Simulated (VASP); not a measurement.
# Ca (Fm-3m) in VASP: elastic constants with LDA

Aim: the elastic constants of Ca with LDA.

All numbers are computed with VASP 6.6.1; they aren't measurements. Logs are shortened: lines on timing, memory, paths and dates and some standing lists are left out, and cuts for length are marked.

### Step 1. The cell of the first run

It takes space group Fm-3m (No. 225, cubic). The conventional cell has a = 5.601 Å, b = 5.601 Å, c = 5.601 Å, α = 90.00°, β = 90.00°, γ = 90.00°. Within 5.2 Å of Ca (site symmetry m-3m) lie 12 Ca at 3.96 Å.

### Step 2. Elastic constants, LDA

Input file INCAR:

```
SYSTEM = Ca
ALGO = Normal
EDIFF = 1E-8
ENCUT = 500
GGA = CA
GGA_COMPAT = .False.
IBRION = 6
ISIF = 3
ISMEAR = -1
LASPH = .True.
LCHARG = .False.
LREAL = .False.
LWAVE = .False.
NBANDS = 11
NELM = 120
NFREE = 2
NSW = 1
POTIM = 0.015
PREC = Accurate
SIGMA = 0.15
```

Input file KPOINTS:

```
k-points
0
Gamma
  14 14 14
  0 0 0
```

Input file POSCAR:

```
Ca
1.0
    0.0000000000      2.8005000000      2.8005000000
    2.8005000000      0.0000000000      2.8005000000
    2.8005000000      2.8005000000      0.0000000000
Ca
1
Direct
    0.0000000000      0.0000000000      0.0000000000
```

Potentials or basis: VASP PAW LDA potentials, release 64 (Ca_sv).

The run is started by

```bash
$ cat potpaw_LDA.64/Ca_sv/POTCAR > POTCAR
$ mpirun -np 1 vasp_std > vasp.out
```

OUTCAR:

```text
SYSTEM = Ca
   EDIFF = 1E-8
   ENCUT = 500
   GGA = CA
   IBRION = 6
   ISIF = 3
   ISMEAR = -1
   LASPH = .True.
   LREAL = .False.
   NELM = 120
   NFREE = 2
   NSW = 1
   POTIM = 0.015
   PREC = Accurate

 ion  position               nearest neighbor table
   1  0.000  0.000  0.000-

  LATTYP: Found a face centered cubic cell.
 ALAT       =     5.6010000000

  Lattice vectors:

 A1 = (   0.0000000000,   2.8005000000,   2.8005000000)
 A2 = (   2.8005000000,   0.0000000000,   2.8005000000)
 A3 = (   2.8005000000,   2.8005000000,   0.0000000000)

Analysis of symmetry for initial positions (statically):
=====================================================================
 Subroutine PRICEL returns:
 Original cell was already a primitive cell.

 Routine SETGRP: Setting up the symmetry group for a
 face centered cubic supercell.

 Subroutine GETGRP returns: Found 48 space group operations
 (whereof 48 operations were pure point group operations)
 out of a pool of 48 trial point group operations.

The static configuration has the point symmetry O_h .

Analysis of symmetry for dynamics (positions and initial velocities):
=====================================================================
 Subroutine PRICEL returns:
 Original cell was already a primitive cell.

 Routine SETGRP: Setting up the symmetry group for a
 face centered cubic supercell.

 Subroutine GETGRP returns: Found 48 space group operations
 (whereof 48 operations were pure point group operations)
 out of a pool of 48 trial point group operations.

The dynamic configuration has the point symmetry O_h .

 Subroutine INISYM returns: Found 48 space group operations
 (whereof 48 operations are pure point group operations),
 and found     1 'primitive' translations

[... 341 lines left out ...]
      3     -21.2216      2.00000
      4     -21.2216      2.00000
      5      -2.3179      2.00000
      6       3.7982      0.00000
      7       3.7982      0.00000
      8       3.7982      0.00000
      9       4.8135      0.00000
     10       4.8135      0.00000
     11      10.6670      0.00000
[... 309 lines left out ...]
 k-point    24 :       0.2857    0.1429    0.0000
  band No.  band energies     occupation
      1     -39.9994      2.00000
      2     -21.2836      2.00000
      3     -21.2390      2.00000
      4     -21.2376      2.00000
      5      -1.1358      2.00000
      6       2.9113      0.00035
      7       3.7871      0.00000
      8       4.1025      0.00000
      9       4.5149      0.00000
     10       5.1018      0.00000
     11       9.0265      0.00000

 [... further k-points ...]

------------------------ aborting loop because EDIFF is reached ----------------------------------------

  FORCE on cell =-STRESS in cart. coord.  units (eV):
  Direction    XX          YY          ZZ          XY          YZ          ZX
  --------------------------------------------------------------------------------------
  -------------------------------------------------------------------------------------
  Total       -0.5951335     -0.5951335     -0.5951335      0.0000000     -0.0000000      0.0000000
  in kB      -21.7064242    -21.7064242    -21.7064242      0.0000000     -0.0000000      0.0000000
  external PRESSURE =     -21.7064242 kB  Pullay stress =       0.0000000 kB
[... 16 lines left out ...]
  FREE ENERGIE OF THE ION-ELECTRON SYSTEM (eV)
  ---------------------------------------------------
  free  energy   TOTEN  =        -2.2094951224 eV

  energy  without entropy=       -2.1157123624  energy(sigma->0) =       -2.16260374

 INTERNAL STRAIN TENSORS FROM STRAINED CELLS
 ============================================

 INTERNAL STRAIN TENSOR FOR ION    1 for displacements in x,y,z  (eV/Angst):
          X           Y           Z          XY          YZ          ZX
  --------------------------------------------------------------------------------
  x     0.00000     0.00000     0.00000     0.00000     0.00000    -0.00000
  y     0.00000     0.00000    -0.00000     0.00000     0.00000     0.00000
  z     0.00000     0.00000     0.00000     0.00000    -0.00000     0.00000

 INTERNAL STRAIN TENSORS FROM DISPLACED ATOMS
 ============================================

 INTERNAL STRAIN TENSOR FOR ION    1 for displacements in x,y,z  (eV/Angst):
          X           Y           Z          XY          YZ          ZX
  --------------------------------------------------------------------------------
  x     0.00000     0.00000     0.00000     0.00000     0.00000     0.00000
  y     0.00000     0.00000     0.00000     0.00000     0.00000     0.00000
  z     0.00000     0.00000     0.00000     0.00000     0.00000     0.00000

 Eigenvectors and eigenvalues of the dynamical matrix
 ----------------------------------------------------

   1 f  =    0.000000 THz     0.000000 2PiTHz    0.000000 cm-1     0.000000 meV
             X         Y         Z           dx          dy          dz
      0.000000  0.000000  0.000000     0.393919   -0.919145    0.000000

   2 f  =    0.000000 THz     0.000000 2PiTHz    0.000000 cm-1     0.000000 meV
             X         Y         Z           dx          dy          dz
      0.000000  0.000000  0.000000    -0.919145   -0.393919    0.000000

   3 f  =    0.000000 THz     0.000000 2PiTHz    0.000000 cm-1     0.000000 meV
             X         Y         Z           dx          dy          dz
      0.000000  0.000000  0.000000     0.000000    0.000000    1.000000

--------------------------------------------------------------------------------------------------------

 ELASTIC MODULI CONTR FROM IONIC RELAXATION (kBar)
 Direction    XX          YY          ZZ          XY          YZ          ZX
 --------------------------------------------------------------------------------
 XX           0.0000      0.0000      0.0000      0.0000      0.0000      0.0000
 YY           0.0000      0.0000      0.0000      0.0000      0.0000      0.0000
 ZZ           0.0000      0.0000      0.0000      0.0000      0.0000      0.0000
 XY           0.0000      0.0000      0.0000      0.0000      0.0000      0.0000
 YZ           0.0000      0.0000      0.0000      0.0000      0.0000      0.0000
 ZX           0.0000      0.0000      0.0000      0.0000      0.0000      0.0000
 --------------------------------------------------------------------------------

 TOTAL ELASTIC MODULI (kBar)
 Direction    XX          YY          ZZ          XY          YZ          ZX
 --------------------------------------------------------------------------------
 XX         183.9107    118.7308    118.7308      0.0000     -0.0000      0.0000
 YY         118.7308    183.9107    118.7308      0.0000      0.0000      0.0000
 ZZ         118.7308    118.7308    183.9107      0.0000      0.0000      0.0000
 XY           0.0000      0.0000      0.0000    134.2412      0.0000      0.0000
 YZ          -0.0000      0.0000      0.0000      0.0000    134.2412      0.0000
 ZX           0.0000      0.0000      0.0000      0.0000      0.0000    134.2412
 --------------------------------------------------------------------------------
```

OSZICAR:

```text
N       E                     dE             d eps       ncg     rms          rms(c)
DAV:   1     0.657345571178E+02    0.65735E+02   -0.48612E+03  2288   0.792E+02
DAV:   2    -0.641786008860E+00   -0.66376E+02   -0.65769E+02  2543   0.205E+02
DAV:   3    -0.214767169224E+01   -0.15059E+01   -0.14847E+01  3306   0.304E+01
[... 162 lines left out ...]
DAV:   2    -0.220979338824E+01   -0.60224E-02   -0.68102E-02  2367   0.279E+00    0.154E-01
DAV:   3    -0.220948702377E+01    0.30636E-03   -0.95066E-04  3035   0.436E-01    0.462E-03
DAV:   4    -0.220949514530E+01   -0.81215E-05   -0.86899E-05  2681   0.943E-02    0.197E-03
DAV:   5    -0.220949511674E+01    0.28556E-07   -0.22836E-06  3635   0.114E-02    0.649E-04
DAV:   6    -0.220949512239E+01   -0.56432E-08   -0.43047E-08  2722   0.219E-03
  15 F= -.22094951E+01 E0= -.21626037E+01  d E =-.937828E-01
```

stdout:

```text
POSCAR found type information on POSCAR Ca
 POSCAR found :  1 types and       1 ions
 scaLAPACK will be used
 LDA part: xc-table for (Slater(with rela. corr.)+CA(PZ))
 , standard interpolation
 POSCAR, INCAR and KPOINTS ok, starting setup
 FFT: planning ... GRIDC
 FFT: planning ... GRID_SOFT
 FFT: planning ... GRID
 WAVECAR not read
 entering main loop
 Found     1 degrees of freedom:
 Adding 6 more for cell shape distortion
 Finite differences POTIM= 0.01500 DOF=   7
 bond charge predicted
 Finite differences progress:
 bond charge predicted
 Finite differences progress:
 bond charge predicted
 Finite differences progress:
 bond charge predicted
 Finite differences progress:
 bond charge predicted
 Finite differences progress:
 bond charge predicted
 Finite differences progress:
 bond charge predicted
 Finite differences progress:
 bond charge predicted
 Finite differences progress:
 bond charge predicted
 Finite differences progress:
 bond charge predicted
 Finite differences progress:
 bond charge predicted
 Finite differences progress:
 bond charge predicted
 Finite differences progress:
 bond charge predicted
 Finite differences progress:
 bond charge predicted
 Finite differences progress:
```

It took 14 min on 1 thread of AMD EPYC 9R45 (Zen 5), shared host; peak memory 0.57 GiB.

What came out:

| Property | Result |
| --- | --- |
| Elastic constants C11, C12, C44 | 16, 10, 13 GPa |
| Voigt bulk modulus | 12 GPa |

Elastic tensor in Voigt notation (GPa, in the Cartesian axes of the cell as first typed):
```
16 10 10  0  0  0
10 16 10  0  0  0
10 10 16  0  0  0
 0  0  0 13  0  0
 0  0  0  0 13  0
 0  0  0  0  0 13
```

Clamped-ion elastic tensor (GPa):
```
16 10 10  0  0  0
10 16 10  0  0  0
10 10 16  0  0  0
 0  0  0 13  0  0
 0  0  0  0 13  0
 0  0  0  0  0 13
```

On the elastic constants: the cell is under a tension of 2.2 GPa (a pressure of −2.2 GPa), the mean of the first three numbers on OUTCAR's first "in kB" line. That line isn't among those quoted here. By the convention of its IBRION = 6 tables, VASP leaves the pressure out of the nine constants of the upper-left block (C11, C12, …, C33). The slopes of stress against strain, which give the moduli and decide stability, include it. So 2.2 GPa was taken from those nine, and the others, such as C44, are unchanged. That makes C11 16 GPa in place of 18, and the Voigt bulk modulus 12 GPa in place of 14. The table in the OUTCAR excerpt is as VASP printed it.

Caveat: the cell is under stress, which shifts elastic constants.
